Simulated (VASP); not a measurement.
# Li3MoN2 (Cmmm) in VASP: single point with PBE

Aim: the single point of Li3MoN2 with PBE.

Everything below comes from runs of VASP 6.6.1. Logs are shortened: lines on timing, memory, paths and dates and some standing lists are left out, and cuts for length are marked.

### Step 1. The cell of the first run

The structure is orthorhombic, space group Cmmm (No. 65). The conventional cell has a = 4.910 Å, b = 7.136 Å, c = 2.998 Å, α = 90.00°, β = 90.00°, γ = 90.00°. Li (site symmetry m2m) has 4 N at 1.99 Å and 5 Li at 2.00 to 2.65 Å and 3 Mo at 2.24 to 2.79 Å within 2.8 Å. Within 2.7 Å of Li (site symmetry mmm) lie 4 Li at 2.00 Å and 4 N at 2.17 Å. Within 3.0 Å of Mo (site symmetry mmm) lie 10 Li at 2.24 to 2.88 Å and 8 N at 2.63 Å and 2 Mo at 3.00 Å. N (site symmetry 2/m) has 6 Li at 1.99 to 2.17 Å and 2 N at 2.46 Å and 4 Mo at 2.63 Å within 2.7 Å.

The cell was generated, and may not be a known phase.

### Step 2. Single point, PBE, collinear spin

The input, INCAR:

```
PREC = Accurate
ENCUT = 750
EDIFF = 1E-6
ISMEAR = 0
SIGMA = 0.15
LREAL = False
LASPH = True
NELM = 200
ALGO = Normal
ISIF = 2
LWAVE = False
LCHARG = False
ISPIN = 2
MAGMOM = 0 0 0 1 0 0
LORBIT = 11
LMAXMIX = 4
GGA = PE
NBANDS = 30
GGA_COMPAT = False
```

The input, KPOINTS:

```
Automatic mesh
0
Gamma
  3 3 3
```

The input, POSCAR:

```
Li3MoN2
1.0
    2.4551655348     -3.5679664599      0.0000000000
    2.4551655348      3.5679664599      0.0000000000
    0.0000000000      0.0000000000      2.9979657930
Li Mo N
3 1 2
Direct
    0.1859207220      0.8140792780      0.0000000000
    0.8140792780      0.1859207220      0.0000000000
    0.0000000000      0.0000000000      0.5000000000
    0.5000000000      0.5000000000      0.0000000000
    0.0000000000      0.5000000000      0.5000000000
    0.5000000000      0.0000000000      0.5000000000
```

Potentials or basis: VASP PAW PBE potentials, release 64 (Li_sv, Mo_sv, N).

Run with:

```
$ cat potpaw_PBE.64/Li_sv/POTCAR potpaw_PBE.64/Mo_sv/POTCAR potpaw_PBE.64/N/POTCAR > POTCAR
$ mpirun -np 1 vasp_std > vasp.out
```

OUTCAR:

```text
PREC = Accurate
   ENCUT = 750
   EDIFF = 1E-6
   ISMEAR = 0
   LREAL = False
   LASPH = True
   NELM = 200
   ISIF = 2
   ISPIN = 2
   LORBIT = 11
   GGA = PE

 ion  position               nearest neighbor table
   1  0.186  0.814  0.000-   5 1.99   6 1.99   5 1.99   6 1.99   3 2.00   3 2.00   4 2.24   4 2.79
                             4 2.79
   2  0.814  0.186  0.000-   5 1.99   6 1.99   5 1.99   6 1.99   3 2.00   3 2.00   4 2.24   4 2.79
                             4 2.79
   3  0.000  0.000  0.500-   1 2.00   2 2.00   1 2.00   2 2.00   5 2.17   6 2.17   5 2.17   6 2.17
                             4 2.88   4 2.88   4 2.88   4 2.88
   4  0.500  0.500  0.000-   1 2.24   2 2.24   5 2.63   6 2.63   5 2.63   6 2.63   6 2.63   6 2.63
                             5 2.63   5 2.63   2 2.79   2 2.79   1 2.79   1 2.79   3 2.88   3 2.88
   5  0.000  0.500  0.500-   1 1.99   2 1.99   1 1.99   2 1.99   3 2.17   3 2.17   4 2.63   4 2.63
                             4 2.63   4 2.63
   6  0.500  0.000  0.500-   1 1.99   2 1.99   1 1.99   2 1.99   3 2.17   3 2.17   4 2.63   4 2.63
                             4 2.63   4 2.63

  LATTYP: Found a base centered orthorhombic cell.
 ALAT       =     4.9103310696
 B/A-ratio  =     1.4532488377
 C/A-ratio  =     0.6105424971

  Lattice vectors:

 A1 = (   2.4551655348,  -3.5679664599,   0.0000000000)
 A2 = (   2.4551655348,   3.5679664599,   0.0000000000)
 A3 = (   0.0000000000,   0.0000000000,   2.9979657930)

Analysis of symmetry for initial positions (statically):
=====================================================================
 Subroutine PRICEL returns:
 Original cell was already a primitive cell.

 Routine SETGRP: Setting up the symmetry group for a
 base centered orthorhombic supercell.

 Subroutine GETGRP returns: Found  8 space group operations
 (whereof  8 operations were pure point group operations)
 out of a pool of  8 trial point group operations.

The static configuration has the point symmetry D_2h.

Analysis of symmetry for dynamics (positions and initial velocities):
=====================================================================
 Subroutine PRICEL returns:
 Original cell was already a primitive cell.

 Routine SETGRP: Setting up the symmetry group for a
 base centered orthorhombic supercell.

 Subroutine GETGRP returns: Found  8 space group operations
 (whereof  8 operations were pure point group operations)
 out of a pool of  8 trial point group operations.

The dynamic configuration has the point symmetry D_2h.

Analysis of structural, dynamic, and magnetic symmetry:
=====================================================================
 Subroutine PRICEL returns:
 Original cell was already a primitive cell.

 Routine SETGRP: Setting up the symmetry group for a
 base centered orthorhombic supercell.

 Subroutine GETGRP returns: Found  8 space group operations
 (whereof  8 operations were pure point group operations)
 out of a pool of  8 trial point group operations.

The overall configuration has the point symmetry D_2h.

 Subroutine INISYM returns: Found  8 space group operations
 (whereof  8 operations are pure point group operations),
 and found     1 'primitive' translations

----------------------------------------------------------------------------------------

                                     Primitive cell

  volume of cell :      52.5241

  direct lattice vectors                    reciprocal lattice vectors
     2.455165535 -3.567966460  0.000000000     0.203652256 -0.140135846  0.000000000
     2.455165535  3.567966460  0.000000000     0.203652256  0.140135846  0.000000000
     0.000000000  0.000000000  2.997965793     0.000000000  0.000000000  0.333559510

  length of vectors
     4.331076363  4.331076363  2.997965793     0.247209014  0.247209014  0.333559510

  position of ions in fractional coordinates (direct lattice)
     0.185920722  0.814079278  0.000000000
     0.814079278  0.185920722  0.000000000
     0.000000000  0.000000000  0.500000000
     0.500000000  0.500000000  0.000000000
     1.000000000  0.500000000  0.500000000
     0.500000000  1.000000000  0.500000000

  ion indices of the primitive-cell ions
   primitive index   ion index
                 1           1
                 2           2
                 3           3
                 4           4
[... 39 lines left out ...]
   k-points           NKPTS =      8   k-points in BZ     NKDIM =      8   number of bands    NBANDS=     30
   number of dos      NEDOS =    301   number of ions     NIONS =      6
   total plane-waves  NPLWV =  44800
   dimension x,y,z NGX =    40 NGY =   40 NGZ =   28
   dimension x,y,z NGXF=    80 NGYF=   80 NGZF=   56
   ions per type =               3   1   2
   NGX,Y,Z   is equivalent  to a cutoff of  15.35, 15.35, 15.53 a.u.
   NGXF,Y,Z  is equivalent  to a cutoff of  30.71, 30.71, 31.05 a.u.
 SYSTEM =  unknown system
   PREC   = accura    normal or accurate (medium, high low for compatibility)
   ISTART =      0    job   : 0-new  1-cont  2-samecut
   ICHARG =      2    charge: 1-file 2-atom 10-const
   ISPIN  =      2    spin polarized calculation?
   LNONCOLLINEAR =      F non collinear calculations
   LSORBIT =      F    spin-orbit coupling
   LASPH  =      T    aspherical Exc in radial PAW
   ENCUT  =  750.0 eV  55.12 Ry    7.42 a.u.   9.67  9.67  6.69*2*pi/ulx,y,z
   NELM   =    200;   NELMIN=  2; NELMDL= -5     # of ELM steps
   EDIFF  = 0.1E-05   stopping-criterion for ELM
   LREAL  =      F    real-space projection
   EDIFFG = 0.1E-04   stopping-criterion for IOM
   NSW    =      0    number of steps for IOM
   IBRION =     -1    ionic relax: 0-MD 1-quasi-New 2-CG
   NFREE  =      0    steps in history (QN), initial steepest desc. (CG)
   ISIF   =      2    stress and relaxation
   ISYM   =      2    0-nonsym 1-usesym 2-fastsym
   POTIM  = 0.5000    time-step for ionic-motion
   TEBEG  =    0.0;   TEEND  =   0.0 temperature during run
   PSTRESS=    0.0 pullay stress
   NELECT =      33.0000    total number of electrons
   NUPDOWN=      -1.0000    fix difference up-down
   EMIN   =  10.00;   EMAX   =-10.00  energy-range for DOS
   EFERMI =   0.00;   METHOD = LEGACY
   ISMEAR =     0;   SIGMA  =   0.15  broadening in eV -4-tet -1-fermi 0-gaus
   EFERMI_NEDOS =   21; number of points for ismear=-14 and -15
   IALGO  =     38    algorithm
   IMIX   =      4    mixing-type and parameters
     AMIX     =   0.40;   BMIX     =  1.00
     AMIX_MAG =   1.60;   BMIX_MAG =  1.00
  volume/ion in A,a.u.               =       8.75        59.07
  Fermi-wavevector in a.u.,A,eV,Ry     =   1.402147  2.649673 26.749257  1.966015
  Thomas-Fermi vector in A             =   2.524937
   LORBIT       =     11    0 simple, 1 ext, 2 COOP (PROOUT), +10 PAW based schemes
   GGA     = PE    functional components
   LHFCALC =     F    Hartree Fock is set to
   AEXX    =    0.0000 exact exchange contribution
   IVDW    =     0    specifies the selected vdW correction
   LEPSILON=     F    determine dielectric tensor
   LRPA    =     F    only Hartree local field effects (RPA)
 spin polarized calculation
 Gauss-broadening in eV      SIGMA  =   0.15
  energy-cutoff  :      750.00
  volume of cell :       52.52
 maximum number of plane-waves:      2469
   NGX = 19   NGY = 19   NGZ = 13

 number of electron      33.0000010 magnetization       1.5713994

 Free energy of the ion-electron system (eV)
  ---------------------------------------------------
  ext. energy  EPLUGINS =         0.00000000
  ---------------------------------------------------
  free energy    TOTEN  =       -29.31370725 eV

  energy without entropy =      -29.28476190  energy(sigma->0) =      -29.29923457

 E-fermi :   7.1382     XC(G=0): -11.6183

 val. band max:        7.1277926109   @ k =   0.3333   0.0000   0.3333
 cond. band min:       7.1959138079   @ k =   0.0000   0.0000   0.0000
 fundamental gap:      0.0681211970
 Fermi energy:         7.1382178314

 spin component 1

 k-point     1 :       0.0000    0.0000    0.0000
  band No.  band energies     occupation
      1     -54.6662      1.00000
      2     -38.6590      1.00000
      3     -37.7116      1.00000
      4     -37.6980      1.00000
      5     -28.8873      1.00000
      6     -28.6467      1.00000
[... 237 lines left out ...]
     27      19.0524      0.00000
     28      20.0827      0.00000
 Fermi energy:         7.1382178314

 spin component 2

 k-point     1 :       0.0000    0.0000    0.0000
  band No.  band energies     occupation
      1     -53.7053      1.00000
      2     -38.6652      1.00000
      3     -37.7066      1.00000
      4     -37.6943      1.00000
      5     -27.7621      1.00000
      6     -27.6436      1.00000
[... 237 lines left out ...]
     27      19.2851      0.00000
     28      20.3518      0.00000
 [bands above 28 left out]

------------------------ aborting loop because EDIFF is reached ----------------------------------------

  FORCE on cell =-STRESS in cart. coord.  units (eV):
  Direction    XX          YY          ZZ          XY          YZ          ZX
  --------------------------------------------------------------------------------------
  -------------------------------------------------------------------------------------
  Total        0.1130313      0.0872566      0.0905174      0.0000000      0.0000000      0.0000000
  in kB        3.4478710      2.6616473      2.7611158      0.0000000      0.0000000      0.0000000
  external PRESSURE =       2.9568780 kB  Pullay stress =       0.0000000 kB

 VOLUME and BASIS-vectors are now :
 -----------------------------------------------------------------------------
  energy-cutoff  :      750.00
  volume of cell :       52.52
      direct lattice vectors                 reciprocal lattice vectors
     2.455165535 -3.567966460  0.000000000     0.203652256 -0.140135846  0.000000000
     2.455165535  3.567966460  0.000000000     0.203652256  0.140135846  0.000000000
     0.000000000  0.000000000  2.997965793     0.000000000  0.000000000  0.333559510

 POSITION                                       TOTAL-FORCE (eV/Angst)
 -----------------------------------------------------------------------------------
      2.45517      2.24125      0.00000         0.000000     -0.040701     -0.000000
      2.45517     -2.24125      0.00000         0.000000      0.040701      0.000000
      0.00000      0.00000      1.49898         0.000000      0.000000      0.000000
      2.45517      0.00000      0.00000         0.000000      0.000000      0.000000
      1.22758      1.78398      1.49898         0.000000     -0.000000      0.000000
      1.22758     -1.78398      1.49898        -0.000000     -0.000000      0.000000
 -----------------------------------------------------------------------------------
    total drift:                               -0.000000     -0.000000     -0.000000

  FREE ENERGIE OF THE ION-ELECTRON SYSTEM (eV)
  ---------------------------------------------------
  free  energy   TOTEN  =       -29.3137072513 eV

  energy  without entropy=      -29.2847618970  energy(sigma->0) =      -29.29923457

 total charge

# of ion       s       p       d       tot
------------------------------------------
    1        2.060   0.148   0.000   2.209
    2        2.060   0.148   0.000   2.209
    3        2.046   0.114   0.000   2.160
    4        2.222   6.077   3.847  12.147
    5        1.276   2.248   0.000   3.524
    6        1.276   2.248   0.000   3.524
--------------------------------------------------
tot         10.941  10.984   3.847  25.772

 magnetization (x)

# of ion       s       p       d       tot
------------------------------------------
    1       -0.000   0.003   0.000   0.003
    2       -0.000   0.003   0.000   0.003
    3        0.000  -0.004   0.000  -0.004
    4        0.026   0.020   1.416   1.462
    5        0.010  -0.036   0.000  -0.026
    6        0.010  -0.036   0.000  -0.026
--------------------------------------------------
tot          0.047  -0.049   1.416   1.413
```

Run time: 89 s. Hardware: 1 thread of Intel Xeon 8481C, shared host; peak memory 0.25 GiB.

What came out:

```yaml
Free_energy: -29.3137 eV
Pressure: 0.3 GPa
Largest_force: 0.041 eV/Å
Net_moment: 1.57 μB per cell
Site_moments: Li +0.00, -0.00 (each value once); Mo +1.46; N -0.03 μB
Valence_electrons_inside_the_program's_atomic_spheres: Li 2.21, 2.16 (each value once); Mo 12.15; N 3.52
```

Forces on the atoms (eV/Å):
```
Li   0.000 -0.041  0.000
Li   0.000  0.041  0.000
Li   0.000  0.000  0.000
Mo   0.000  0.000  0.000
N    0.000  0.000  0.000
N    0.000  0.000  0.000
```

Caveat: the k points lie up to 0.70 Å⁻¹ apart.
